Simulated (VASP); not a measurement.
# ZrH6 (Pm-3m) in VASP: a series of runs, part 2 of 2

VASP 6.6.1. Earlier steps stand in the parts before.

## (3) Single point, PBE

This run uses another cell than the first one, of 5.44 Å³/atom.

Input file INCAR:

```
SYSTEM = ZrH6
ALGO = Normal ; EDIFF = 1E-6
ENCUT = 500 ; GGA = PE
GGA_COMPAT = .False. ; ISIF = 2
ISMEAR = 0 ; LASPH = .True.
LCHARG = .False. ; LREAL = .False.
LWAVE = .False. ; NBANDS = 18
NELM = 120 ; PREC = Accurate
SIGMA = 0.1
```

Input file KPOINTS:

```
k-points
0
Gamma
  6 6 6
  0 0 0
```

Input file POSCAR:

```
ZrH6
1.0
    3.3648574466      0.0000000000      0.0000000000
    0.0000000000      3.3648574466      0.0000000000
    0.0000000000      0.0000000000      3.3648574466
Zr H
1 6
Direct
    0.5000000000      0.5000000000      0.5000000000
    0.0000000000      0.0000000000      0.6523924298
    0.0000000000      0.0000000000      0.3476075702
    0.0000000000      0.6523924298      0.0000000000
    0.0000000000      0.3476075702      0.0000000000
    0.3476075702      0.0000000000      0.0000000000
    0.6523924298      0.0000000000      0.0000000000
```

Potentials or basis: VASP PAW PBE potentials, release 64 (Zr_sv, H).

Run with:

```bash
> cat potpaw_PBE.64/Zr_sv/POTCAR potpaw_PBE.64/H/POTCAR > POTCAR
> mpirun -np 1 vasp_std > vasp.out
```

OUTCAR:

```text
SYSTEM = ZrH6
   EDIFF = 1E-6
   ENCUT = 500
   GGA = PE
   ISIF = 2
   ISMEAR = 0
   LASPH = .True.
   LREAL = .False.
   NELM = 120
   PREC = Accurate

 ion  position               nearest neighbor table
   1  0.500  0.500  0.500-
   2  0.000  0.000  0.652-
   3  0.000  0.000  0.348-
   4  0.000  0.652  0.000-
   5  0.000  0.348  0.000-
   6  0.348  0.000  0.000-
   7  0.652  0.000  0.000-

  LATTYP: Found a simple cubic cell.
[... 620 lines left out ...]
  -------------------------------------------------------------------------------------
  Total       -0.0937289     -0.0937289     -0.0937289     -0.0000000      0.0000000     -0.0000000
  in kB       -3.9417052     -3.9417052     -3.9417052     -0.0000000      0.0000000     -0.0000000
  external PRESSURE =      -3.9417052 kB  Pullay stress =       0.0000000 kB

 VOLUME and BASIS-vectors are now :
 -----------------------------------------------------------------------------
  energy-cutoff  :      500.00
  volume of cell :       38.10
      direct lattice vectors                 reciprocal lattice vectors
     3.364857447  0.000000000  0.000000000     0.297189410  0.000000000  0.000000000
     0.000000000  3.364857447  0.000000000     0.000000000  0.297189410  0.000000000
     0.000000000  0.000000000  3.364857447     0.000000000  0.000000000  0.297189410

 POSITION                                       TOTAL-FORCE (eV/Angst)
 -----------------------------------------------------------------------------------
      1.68243      1.68243      1.68243         0.000000      0.000000      0.000000
      0.00000      0.00000      2.19521        -0.000000      0.000000     -0.006257
      0.00000      0.00000      1.16965         0.000000      0.000000      0.006257
      0.00000      2.19521      0.00000        -0.000000     -0.006257     -0.000000
      0.00000      1.16965      0.00000         0.000000      0.006257      0.000000
      1.16965      0.00000      0.00000         0.006257      0.000000     -0.000000
      2.19521      0.00000      0.00000        -0.006257     -0.000000      0.000000
 -----------------------------------------------------------------------------------
    total drift:                                0.000000      0.000000      0.000000

  FREE ENERGIE OF THE ION-ELECTRON SYSTEM (eV)
  ---------------------------------------------------
  free  energy   TOTEN  =       -25.0319452042 eV

  energy  without entropy=      -25.0214525569  energy(sigma->0) =      -25.02669888
```

stdout:

```text
POSCAR found type information on POSCAR ZrH
 POSCAR found :  2 types and       7 ions
 scaLAPACK will be used
 LDA part: xc-table for (Slater+PW92), standard interpolation
 POSCAR, INCAR and KPOINTS ok, starting setup
 FFT: planning ... GRIDC
 FFT: planning ... GRID_SOFT
 FFT: planning ... GRID
 WAVECAR not read
 entering main loop
```

Run time: 13 s. Hardware: 1 thread of Intel Xeon (Emerald Rapids), shared host; peak memory 0.16 GiB.

What came out:

| Quantity | Value |
| --- | --- |
| Free energy | -25.0319 eV |
| Pressure | -0.4 GPa |
| Largest force | 0.006 eV/Å |
| Band gap on the k mesh | zero (bands 9 and 10 overlap by 4.11 eV) |

Forces in eV/Å, atoms in the order of the input:
```
Zr   0.000  0.000  0.000
H    0.000  0.000 -0.006
H    0.000  0.000  0.006
H    0.000 -0.006  0.000
H    0.000  0.006  0.000
H    0.006  0.000  0.000
H   -0.006  0.000  0.000
```

## (4) Relaxation of cell and atoms, PBE

This run uses another cell than the first one, of 5.50 Å³/atom.

Input file INCAR:

```
SYSTEM = ZrH6
  PREC = Accurate
  ENCUT = 500
  EDIFF = 1E-7
  ISMEAR = 0
  SIGMA = 0.1
  LREAL = .FALSE.
  LASPH = .TRUE.
  NELM = 120
  ALGO = Normal
  ISIF = 3
  LWAVE = .FALSE.
  LCHARG = .FALSE.
  GGA = PE
  IBRION = 2
  NSW = 90
  EDIFFG = -0.04
  GGA_COMPAT = .FALSE.
  NELMIN = 4
```

Input file KPOINTS:

```
Automatic mesh
0
G
  6 6 6
  0 0 0
```

Input file POSCAR:

```
ZrH6
1.0
    3.3764379873      0.0000000000      0.0000000000
    0.0000000000      3.3764379873      0.0000000000
    0.0000000000      0.0000000000      3.3764379873
Zr H
1 6
Direct
    0.5000000000      0.5000000000      0.5000000000
    0.0000000000      0.0000000000      0.6521002153
    0.0000000000      0.0000000000      0.3478997847
    0.0000000000      0.6521002153      0.0000000000
    0.0000000000      0.3478997847      0.0000000000
    0.3478997847      0.0000000000      0.0000000000
    0.6521002153      0.0000000000      0.0000000000
```

Run with:

```bash
> cat potpaw_PBE.64/Zr_sv/POTCAR potpaw_PBE.64/H/POTCAR > POTCAR
> mpirun -np 1 vasp_std > vasp.out
```

It took 31 s on 1 thread of Intel Xeon 8481C, shared host; peak memory 0.16 GiB.

The run converged. Its results:

| Property | Result |
| --- | --- |
| Free energy | -25.0325 eV |
| Relaxed volume | 5.46 Å³/atom |
| Relaxed cell | a = 3.368 Å, b = 3.368 Å, c = 3.368 Å, α = 90.00°, β = 90.00°, γ = 90.00° |
| Space group after relaxing (to 0.1 Å) | Pm-3m (No. 221) |
| Energy gained by relaxing | 0.3 meV/atom |
| Ionic steps | 2 |
| Pressure after relaxing | -0.5 GPa |
| Largest force after relaxing | 0.006 eV/Å |
| Band gap on the k mesh | zero (bands 9 and 10 overlap by 4.08 eV) |

Forces on the atoms (eV/Å):
```
Zr   0.000  0.000  0.000
H    0.000  0.000 -0.006
H    0.000  0.000  0.006
H    0.000 -0.006  0.000
H    0.000  0.006  0.000
H    0.006  0.000  0.000
H   -0.006  0.000  0.000
```

The path:
```csv
step,energy change (eV),largest force (eV/Å),pressure (GPa),volume (Å³)
1,0.0000,0.0344,-1.42,38.49
2,-0.0019,0.0058,-0.53,38.22
```

Final structure:
```
CELL_PARAMETERS angstrom
3.36847 0.00000 0.00000
0.00000 3.36847 0.00000
0.00000 0.00000 3.36847
ATOMIC_POSITIONS crystal
Zr 0.50000 0.50000 0.50000
H 0.00000 0.00000 0.65161
H 0.00000 0.00000 0.34839
H 0.00000 0.65161 0.00000
H 0.00000 0.34839 0.00000
H 0.34839 0.00000 0.00000
H 0.65161 0.00000 0.00000
```

Levels at points of the mesh, in eV from the Fermi level:
| k point | band 6 | band 7 | band 8 | band 9 | band 10 | band 11 | band 12 | band 13 |
| --- | --- | --- | --- | --- | --- | --- | --- | --- |
| (0.00, 0.00, 0.00) | -6.38 | -6.38 | 0.95 | 0.95 | 0.95 | 1.81 | 1.81 | 2.17 |
| (0.50, 0.00, 0.00) | -9.90 | -4.79 | -1.89 | -1.41 | -1.41 | 2.45 | 3.13 | 4.12 |
| (0.50, 0.50, 0.00) | -8.35 | -8.35 | -2.60 | 0.25 | 0.25 | 0.92 | 2.69 | 3.58 |
| (0.50, 0.50, 0.50) | -9.20 | -9.20 | -6.25 | 2.67 | 2.67 | 2.67 | 3.76 | 3.76 |

## (5) Overview

| task | cell | k mesh | gap on the mesh (eV) | pressure (GPa) | largest force (eV/Å) |
| --- | --- | --- | --- | --- | --- |
| single point | a = 3.871 Å, 7 atoms, atomic positions A | 4 × 4 × 4 | none | -23.5 | 0.25 |
| single point | a = 3.365 Å, 7 atoms, atomic positions B | 6 × 6 × 6 | none | -0.4 | 0.01 |
| relaxation of cell and atoms | relaxed from a = 3.376 Å, 7 atoms, atomic positions C | 6 × 6 × 6 | none | -0.5 | 0.01 |

Alike in all rows: level PBE; potentials or basis VASP PAW PBE potentials, release 64 (Zr_sv, H); no spin polarisation; cutoff (eV) 500; smearing gaussian 0.1 eV.

Caveats: some runs use coarse meshes.

Absolute energies hang on the potentials; compare differences alone.
